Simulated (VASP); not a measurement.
Write the native input for VASP 6.6.1 that does the following.

```
Task                   : relaxation of the atoms
Functional             : LDA
Potentials or basis    : VASP PAW LDA potentials, release 64 (Zn, O)
Cutoff                 : 520 eV
k mesh                 : 8 × 8 × 4
Occupations            : gaussian, width 0.01 eV
Spin                   : no spin polarisation
Dipole correction      : no
Further INCAR settings : ALGO = Normal; EDIFF = 1e-07; IBRION = 2; EDIFFG = -0.002; NSW = 50
```

The structure of ZnO lies in POSCAR:

```
ZnO
1.0
    3.1871458557      0.0079678646      0.0079678646
   -1.5866725547      2.7561653443      0.0029164409
    0.0128810129      0.0128810129      5.1524051663
Zn O
2 2
Direct
    0.3333333333      0.6666666667      0.5002826650
    0.6666666667      0.3333333333      0.0002826650
    0.6666666667      0.3333333333      0.3787273350
    0.3333333333      0.6666666667      0.8787273350
```

This cell differs from its parent crystal: equal xy, yz and zx engineering shears of +0.5 %.

One way to write it, as run:

INCAR

```
SYSTEM = ZnO
PREC     = Accurate       ! precision mode
ENCUT    = 520            ! plane-wave cutoff, eV
EDIFF    = 1E-7           ! SCF threshold, eV
ISMEAR   = 0              ! smearing method
SIGMA    = 0.01           ! smearing width, eV
LREAL    = .False.        ! projectors in reciprocal space
LASPH    = .True.         ! aspherical terms in the spheres
NELM     = 120            ! most SCF steps
ALGO     = Normal         ! electronic algorithm
ISIF     = 2              ! what is computed and relaxed
LWAVE    = .False.        ! write WAVECAR
LCHARG   = .False.        ! write CHGCAR
IBRION   = 2              ! ionic algorithm
NSW      = 50             ! ionic steps
EDIFFG   = -0.002         ! ionic threshold
GGA_COMPAT= .False.      
NELMIN   = 4
```

KPOINTS

```
regular mesh
0
Gamma
  8 8 4
  0 0 0
```

Potentials or basis: VASP PAW LDA potentials, release 64 (Zn, O).

Run with:

```console
$ cat potpaw_LDA.64/Zn/POTCAR potpaw_LDA.64/O/POTCAR > POTCAR
$ mpirun -np 1 vasp_std > vasp.out
```

Results of the run:

| Property | Result |
| --- | --- |
| Energy gained by relaxing | 0.1 meV/atom |
| Ionic steps | 5 |
| Pressure after relaxing | 1.3 GPa |
| Band gap on the k mesh | 0.80 eV, direct |

Caveat: the cell differs from its parent crystal (equal xy, yz and zx engineering shears of +0.5 %).

Run time: 5.9 min on 1 thread of Intel Xeon 8259CL (shared host), peak memory 0.23 GiB.
